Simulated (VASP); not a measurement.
# Ba8Zr8HO24 (a cell with a defect) in VASP: single point with LDA

Aim: the single point of Ba8Zr8HO24 (a cell with a defect) with LDA.

All numbers are computed with VASP 6.6.1; they aren't measurements. Logs are shortened: lines on timing, memory, paths and dates and some standing lists are left out, and cuts for length are marked.

## Step 1: The cell of the first run

The cell holds a defect, 41 atoms: a = 8.400 Å, b = 8.400 Å, c = 8.400 Å, α = 90.00°, β = 90.00°, γ = 90.00°.

## Step 2: Single point, LDA

File INCAR:

```
SYSTEM = Ba8Zr8HO24
PREC = Accurate
ENCUT = 520
EDIFF = 1E-6
ISMEAR = 0
SIGMA = 0.02
LREAL = Auto
LASPH = .TRUE.
NELM = 100
ALGO = Normal
ISIF = 2
LWAVE = .FALSE.
LCHARG = .FALSE.
GGA = CA
NELECT = 320.0
NBANDS = 186
```

File KPOINTS:

```
Automatic mesh
0
Gamma
  2 2 2
  0.5 0.5 0.5
```

File POSCAR:

```
Ba8Zr8HO24
1.0
    8.4000000000      0.0000000000      0.0000000000
    0.0000000000      8.4000000000      0.0000000000
    0.0000000000      0.0000000000      8.4000000000
Ba Zr O H
8 8 24 1
Direct
    0.2500000000      0.2500000000      0.2500000000
    0.2500000000      0.2500000000      0.7500000000
    0.2500000000      0.7500000000      0.2500000000
    0.2500000000      0.7500000000      0.7500000000
    0.7500000000      0.2500000000      0.2500000000
    0.7500000000      0.2500000000      0.7500000000
    0.7500000000      0.7500000000      0.2500000000
    0.7500000000      0.7500000000      0.7500000000
    0.0000000000      0.0000000000      0.0000000000
    0.0000000000      0.0000000000      0.5000000000
    0.0000000000      0.5000000000      0.0000000000
    0.0000000000      0.5000000000      0.5000000000
    0.5000000000      0.0000000000      0.0000000000
    0.5000000000      0.0000000000      0.5000000000
    0.5000000000      0.5000000000      0.0000000000
    0.5000000000      0.5000000000      0.5000000000
    0.2500000000      0.0000000000      0.0000000000
    0.2500000000      0.0000000000      0.5000000000
    0.2500000000      0.5000000000      0.0000000000
    0.2500000000      0.5000000000      0.5000000000
    0.7500000000      0.0000000000      0.0000000000
    0.7500000000      0.0000000000      0.5000000000
    0.7500000000      0.5000000000      0.0000000000
    0.7500000000      0.5000000000      0.5000000000
    0.0000000000      0.2500000000      0.0000000000
    0.0000000000      0.2500000000      0.5000000000
    0.0000000000      0.7500000000      0.0000000000
    0.0000000000      0.7500000000      0.5000000000
    0.5000000000      0.2500000000      0.0000000000
    0.5000000000      0.2500000000      0.5000000000
    0.5000000000      0.7500000000      0.0000000000
    0.5000000000      0.7500000000      0.5000000000
    0.0000000000      0.0000000000      0.2500000000
    0.0000000000      0.0000000000      0.7500000000
    0.0000000000      0.5000000000      0.2500000000
    0.0000000000      0.5000000000      0.7500000000
    0.5000000000      0.0000000000      0.2500000000
    0.5000000000      0.0000000000      0.7500000000
    0.5000000000      0.5000000000      0.2500000000
    0.5000000000      0.5000000000      0.7500000000
    0.2321428571      0.1154761905      0.0000000000
```

Potentials or basis: VASP PAW LDA potentials, release 64 (Ba_sv, Zr_sv, O, H).

Run with:

```bash
> cat potpaw_LDA.64/Ba_sv/POTCAR potpaw_LDA.64/Zr_sv/POTCAR potpaw_LDA.64/O/POTCAR potpaw_LDA.64/H/POTCAR > POTCAR
> mpirun -np 1 vasp_std > vasp.out
```

OUTCAR:

```text
SYSTEM = Ba8Zr8HO24
   PREC = Accurate
   ENCUT = 520
   EDIFF = 1E-6
   ISMEAR = 0
   LREAL = Auto
   LASPH = .TRUE.
   NELM = 100
   ISIF = 2
   GGA = CA
   NELECT = 320.0

 ion  position               nearest neighbor table
   1  0.250  0.250  0.250-  41 2.39  18 2.97  19 2.97  20 2.97  25 2.97  26 2.97  29 2.97  30 2.97
                            33 2.97  35 2.97  37 2.97  39 2.97  17 2.97  14 3.64  15 3.64  16 3.64
   2  0.250  0.250  0.750-  41 2.39  18 2.97  19 2.97  20 2.97  25 2.97  26 2.97  29 2.97  30 2.97
                            34 2.97  36 2.97  38 2.97  40 2.97  17 2.97  14 3.64  15 3.64  16 3.64
   3  0.250  0.750  0.250-  17 2.97  18 2.97  19 2.97  20 2.97  27 2.97  28 2.97  31 2.97  32 2.97
                            33 2.97  35 2.97  37 2.97  39 2.97  13 3.64  14 3.64  15 3.64  16 3.64
   4  0.250  0.750  0.750-  17 2.97  18 2.97  19 2.97  20 2.97  27 2.97  28 2.97  31 2.97  32 2.97
                            34 2.97  36 2.97  38 2.97  40 2.97  13 3.64  14 3.64  15 3.64  16 3.64
   5  0.750  0.250  0.250-  21 2.97  22 2.97  23 2.97  24 2.97  25 2.97  26 2.97  29 2.97  30 2.97
                            33 2.97  35 2.97  37 2.97  39 2.97  13 3.64  14 3.64  15 3.64  16 3.64
   6  0.750  0.250  0.750-  21 2.97  22 2.97  23 2.97  24 2.97  25 2.97  26 2.97  29 2.97  30 2.97
                            34 2.97  36 2.97  38 2.97  40 2.97  13 3.64  14 3.64  15 3.64  16 3.64
   7  0.750  0.750  0.250-  21 2.97  22 2.97  23 2.97  24 2.97  27 2.97  28 2.97  31 2.97  32 2.97
                            33 2.97  35 2.97  37 2.97  39 2.97  13 3.64  14 3.64  15 3.64  16 3.64
   8  0.750  0.750  0.750-  21 2.97  22 2.97  23 2.97  24 2.97  27 2.97  28 2.97  31 2.97  32 2.97
                            34 2.97  36 2.97  38 2.97  40 2.97  13 3.64  14 3.64  15 3.64  16 3.64
   9  0.000  0.000  0.000-  17 2.10  21 2.10  25 2.10  27 2.10  33 2.10  34 2.10  41 2.18   8 3.64
                             1 3.64   2 3.64   3 3.64   4 3.64   5 3.64   6 3.64   7 3.64
  10  0.000  0.000  0.500-  18 2.10  22 2.10  26 2.10  28 2.10  33 2.10  34 2.10   7 3.64   8 3.64
                             1 3.64   2 3.64   3 3.64   4 3.64   5 3.64   6 3.64
  11  0.000  0.500  0.000-  19 2.10  23 2.10  25 2.10  27 2.10  35 2.10  36 2.10   7 3.64   8 3.64
                             1 3.64   2 3.64   3 3.64   4 3.64   5 3.64   6 3.64
  12  0.000  0.500  0.500-  20 2.10  24 2.10  26 2.10  28 2.10  35 2.10  36 2.10   7 3.64   8 3.64
                             1 3.64   2 3.64   3 3.64   4 3.64   5 3.64   6 3.64
  13  0.500  0.000  0.000-  17 2.10  21 2.10  29 2.10  31 2.10  37 2.10  38 2.10   7 3.64   8 3.64
                             1 3.64   2 3.64   3 3.64   4 3.64   5 3.64   6 3.64
  14  0.500  0.000  0.500-  18 2.10  22 2.10  30 2.10  32 2.10  37 2.10  38 2.10   7 3.64   8 3.64
                             1 3.64   2 3.64   3 3.64   4 3.64   5 3.64   6 3.64
  15  0.500  0.500  0.000-  19 2.10  23 2.10  29 2.10  31 2.10  39 2.10  40 2.10   7 3.64   8 3.64
                             1 3.64   2 3.64   3 3.64   4 3.64   5 3.64   6 3.64
  16  0.500  0.500  0.500-  20 2.10  24 2.10  30 2.10  32 2.10  39 2.10  40 2.10   7 3.64   8 3.64
                             1 3.64   2 3.64   3 3.64   4 3.64   5 3.64   6 3.64
  17  0.250  0.000  0.000-  41 0.98  13 2.10   9 2.10   4 2.97   1 2.97   2 2.97   3 2.97
  18  0.250  0.000  0.500-  10 2.10  14 2.10   3 2.97   4 2.97   1 2.97   2 2.97
  19  0.250  0.500  0.000-  11 2.10  15 2.10   3 2.97   4 2.97   1 2.97   2 2.97
  20  0.250  0.500  0.500-  12 2.10  16 2.10   3 2.97   4 2.97   1 2.97   2 2.97
  21  0.750  0.000  0.000-   9 2.10  13 2.10   7 2.97   8 2.97   5 2.97   6 2.97
  22  0.750  0.000  0.500-  10 2.10  14 2.10   7 2.97   8 2.97   5 2.97   6 2.97
  23  0.750  0.500  0.000-  11 2.10  15 2.10   7 2.97   8 2.97   5 2.97   6 2.97
[... 15 lines left out ...]
  39  0.500  0.500  0.250-  15 2.10  16 2.10   5 2.97   7 2.97   1 2.97   3 2.97
  40  0.500  0.500  0.750-  15 2.10  16 2.10   6 2.97   8 2.97   2 2.97   4 2.97
  41  0.232  0.115  0.000-  17 0.98   9 2.18   1 2.39   2 2.39

  LATTYP: Found a simple cubic cell.
 ALAT       =     8.4000000000

  Lattice vectors:

 A1 = (   8.4000000000,   0.0000000000,   0.0000000000)
 A2 = (   0.0000000000,   8.4000000000,   0.0000000000)
 A3 = (   0.0000000000,   0.0000000000,   8.4000000000)

Analysis of symmetry for initial positions (statically):
=====================================================================
 Subroutine PRICEL returns:
 Original cell was already a primitive cell.

 Routine SETGRP: Setting up the symmetry group for a
 simple cubic supercell.

 Subroutine GETGRP returns: Found  2 space group operations
 (whereof  2 operations were pure point group operations)
 out of a pool of 48 trial point group operations.

The static configuration has the point symmetry C_1h.

Analysis of symmetry for dynamics (positions and initial velocities):
=====================================================================
 Subroutine PRICEL returns:
 Original cell was already a primitive cell.

 Routine SETGRP: Setting up the symmetry group for a
 simple cubic supercell.

 Subroutine GETGRP returns: Found  2 space group operations
 (whereof  2 operations were pure point group operations)
 out of a pool of 48 trial point group operations.

The dynamic configuration has the point symmetry C_1h.

 Subroutine INISYM returns: Found  2 space group operations
 (whereof  2 operations are pure point group operations),
 and found     1 'primitive' translations
[... 121 lines left out ...]
     0.500000000  0.500000000  0.500000000

 Subroutine IBZKPT returns following result:
 ===========================================

 Found      2 irreducible k-points:

 Following reciprocal coordinates:
            Coordinates               Weight
  0.250000  0.250000  0.250000      4.000000
 -0.250000  0.250000  0.250000      4.000000
   k-points           NKPTS =      2   k-points in BZ     NKDIM =      2   number of bands    NBANDS=    186
   number of dos      NEDOS =    301   number of ions     NIONS =     41
   total plane-waves  NPLWV = 262144
   dimension x,y,z NGX =    64 NGY =   64 NGZ =   64
   dimension x,y,z NGXF=   128 NGYF=  128 NGZF=  128
   ions per type =               8   8  24   1
   NGX,Y,Z   is equivalent  to a cutoff of  12.67, 12.67, 12.67 a.u.
   NGXF,Y,Z  is equivalent  to a cutoff of  25.33, 25.33, 25.33 a.u.
 SYSTEM =  Ba8Zr8HO24
   PREC   = accura    normal or accurate (medium, high low for compatibility)
   ISTART =      0    job   : 0-new  1-cont  2-samecut
   ICHARG =      2    charge: 1-file 2-atom 10-const
   ISPIN  =      1    spin polarized calculation?
   LNONCOLLINEAR =      F non collinear calculations
   LSORBIT =      F    spin-orbit coupling
   LASPH  =      T    aspherical Exc in radial PAW
   ENCUT  =  520.0 eV  38.22 Ry    6.18 a.u.  15.62 15.62 15.62*2*pi/ulx,y,z
   NELM   =    100;   NELMIN=  2; NELMDL= -5     # of ELM steps
   EDIFF  = 0.1E-05   stopping-criterion for ELM
   LREAL  =      T    real-space projection
   EDIFFG = 0.1E-04   stopping-criterion for IOM
   NSW    =      0    number of steps for IOM
   IBRION =     -1    ionic relax: 0-MD 1-quasi-New 2-CG
   NFREE  =      0    steps in history (QN), initial steepest desc. (CG)
   ISIF   =      2    stress and relaxation
   ISYM   =      2    0-nonsym 1-usesym 2-fastsym
   POTIM  = 0.5000    time-step for ionic-motion
   TEBEG  =    0.0;   TEEND  =   0.0 temperature during run
   PSTRESS=    0.0 pullay stress
   NELECT =     320.0000    total number of electrons
   NUPDOWN=      -1.0000    fix difference up-down
   EMIN   =  10.00;   EMAX   =-10.00  energy-range for DOS
   EFERMI =   0.00;   METHOD = LEGACY
   ISMEAR =     0;   SIGMA  =   0.02  broadening in eV -4-tet -1-fermi 0-gaus
   EFERMI_NEDOS =   21; number of points for ismear=-14 and -15
   IALGO  =     38    algorithm
   IMIX   =      4    mixing-type and parameters
     AMIX     =   0.40;   BMIX     =  1.00
     AMIX_MAG =   1.60;   BMIX_MAG =  1.00
  volume/ion in A,a.u.               =      14.46        97.56
  Fermi-wavevector in a.u.,A,eV,Ry     =   1.333047  2.519094 24.177756  1.777015
  Thomas-Fermi vector in A             =   2.461935
   LORBIT       =      0    0 simple, 1 ext, 2 COOP (PROOUT), +10 PAW based schemes
   GGA     = CA    functional components
   LHFCALC =     F    Hartree Fock is set to
   AEXX    =    0.0000 exact exchange contribution
   IVDW    =     0    specifies the selected vdW correction
   LEPSILON=     F    determine dielectric tensor
   LRPA    =     F    only Hartree local field effects (RPA)
 non-spin polarized calculation
 Gauss-broadening in eV      SIGMA  =   0.02
  energy-cutoff  :      520.00
  volume of cell :      592.70
 maximum number of plane-waves:     15987
 NGX is ok and might be reduce to    64
   NGX = 31   NGY = 31   NGZ = 31

 number of electron     319.9999970 magnetization

 Free energy of the ion-electron system (eV)
  ---------------------------------------------------
  ext. energy  EPLUGINS =         0.00000000
  ---------------------------------------------------
  free energy    TOTEN  =      -373.19788698 eV

  energy without entropy =     -373.19788698  energy(sigma->0) =     -373.19788698

 E-fermi :   3.6519     XC(G=0): -11.2053

 val. band max:        3.4485626738   @ k =   0.2500   0.2500   0.2500
 cond. band min:       6.8173397404   @ k =   0.2500   0.2500   0.2500
 fundamental gap:      3.3687770667
 Fermi energy:         3.6519376549

 k-point     1 :       0.2500    0.2500    0.2500
  band No.  band energies     occupation
      1     -43.7366      2.00000
      2     -43.6699      2.00000
      3     -43.1827      2.00000
      4     -43.1546      2.00000
      5     -43.0929      2.00000
      6     -43.0819      2.00000
[... 164 lines left out ...]
    171       8.5762      0.00000
    172       8.6331      0.00000

 k-point     2 :      -0.2500    0.2500    0.2500
  band No.  band energies     occupation
      1     -43.7366      2.00000
      2     -43.6699      2.00000
      3     -43.1827      2.00000
      4     -43.1546      2.00000
      5     -43.0929      2.00000
      6     -43.0819      2.00000
[... 164 lines left out ...]
    171       8.5684      0.00000
    172       8.6475      0.00000
 [bands above 172 left out]

------------------------ aborting loop because EDIFF is reached ----------------------------------------

  FORCE on cell =-STRESS in cart. coord.  units (eV):
  Direction    XX          YY          ZZ          XY          YZ          ZX
  --------------------------------------------------------------------------------------
  -------------------------------------------------------------------------------------
  Total      -20.6005484    -24.7206642    -22.4597573      1.0604301      0.0000000      0.0000000
  in kB      -55.6867030    -66.8240602    -60.7124534      2.8665188      0.0000000      0.0000000
  external PRESSURE =     -61.0744055 kB  Pullay stress =       0.0000000 kB

 VOLUME and BASIS-vectors are now :
 -----------------------------------------------------------------------------
  energy-cutoff  :      520.00
  volume of cell :      592.70
      direct lattice vectors                 reciprocal lattice vectors
     8.400000000  0.000000000  0.000000000     0.119047619  0.000000000  0.000000000
     0.000000000  8.400000000  0.000000000     0.000000000  0.119047619  0.000000000
     0.000000000  0.000000000  8.400000000     0.000000000  0.000000000  0.119047619

 POSITION                                       TOTAL-FORCE (eV/Angst)
 -----------------------------------------------------------------------------------
      2.10000      2.10000      2.10000         0.096376      0.931063      1.504656
      2.10000      2.10000      6.30000         0.096376      0.931063     -1.504656
      2.10000      6.30000      2.10000         0.002025     -0.485420      0.566086
      2.10000      6.30000      6.30000         0.002025     -0.485420     -0.566086
      6.30000      2.10000      2.10000        -0.029211      0.124173      0.234219
      6.30000      2.10000      6.30000        -0.029211      0.124173     -0.234219
[... 33 lines left out ...]
      4.20000      4.20000      6.30000        -0.080595     -0.040535      0.172689
      1.95000      0.97000      0.00000         0.170953      0.443148      0.000000
 -----------------------------------------------------------------------------------
    total drift:                                0.000153      0.002525     -0.000000

  FREE ENERGIE OF THE ION-ELECTRON SYSTEM (eV)
  ---------------------------------------------------
  free  energy   TOTEN  =      -373.1978869802 eV

  energy  without entropy=     -373.1978869802  energy(sigma->0) =     -373.19788698
```

Run time: 4 min. Hardware: 1 thread of Intel Xeon 6975P-C (Granite Rapids), shared host; peak memory 0.5 GiB.

Results:

| Quantity | Value |
| --- | --- |
| Free energy | -373.1979 eV |
| Largest force | 4.371 eV/Å |

Forces in eV/Å, atoms in the order of the input:
```
Ba   0.096  0.931  1.505
Ba   0.096  0.931 -1.505
Ba   0.002 -0.485  0.566
Ba   0.002 -0.485 -0.566
Ba  -0.029  0.124  0.234
Ba  -0.029  0.124 -0.234
Ba  -0.006 -0.126  0.177
Ba  -0.006 -0.126 -0.177
Zr  -4.254 -1.001  0.000
Zr  -0.110 -0.049  0.000
Zr  -0.133  0.395  0.000
Zr  -0.181  0.046  0.000
Zr   3.750 -0.472  0.000
Zr   0.109 -0.054  0.000
Zr   0.129  0.184  0.000
Zr   0.180  0.051  0.000
O   -0.069 -0.044  0.000
O   -0.011  0.047  0.000
O   -0.030 -0.131  0.000
O   -0.006 -0.071  0.000
O    0.067  0.052  0.000
O    0.011  0.015  0.000
O    0.039 -0.076  0.000
O    0.006 -0.016  0.000
O    0.870 -0.857  0.000
O    0.101 -0.109  0.000
O    0.383  0.630  0.000
O    0.065  0.109  0.000
O   -0.647 -0.706  0.000
O   -0.103 -0.104  0.000
O   -0.422  0.655  0.000
O   -0.065  0.104  0.000
O    0.342  0.078 -0.647
O    0.342  0.078  0.647
O    0.081 -0.055 -0.195
O    0.081 -0.055  0.195
O   -0.330  0.053 -0.604
O   -0.330  0.053  0.604
O   -0.081 -0.041 -0.173
O   -0.081 -0.041  0.173
H    0.171  0.443  0.000
```

Levels at points of the mesh, in eV from the Fermi level:
| k point | band 158 | band 159 | band 160 | band 161 | band 162 | band 163 |
| --- | --- | --- | --- | --- | --- | --- |
| (0.25, 0.25, 0.25) | -0.36 | -0.28 | -0.20 | 3.17 | 3.38 | 3.52 |

Caveat: the cell carries a net charge on a neutralising background, which shifts energy and pressure; the cell is charged against a uniform background, so pressure and absolute levels hang on convention; spin-orbit coupling is left out, which moves the levels of the heavy elements.
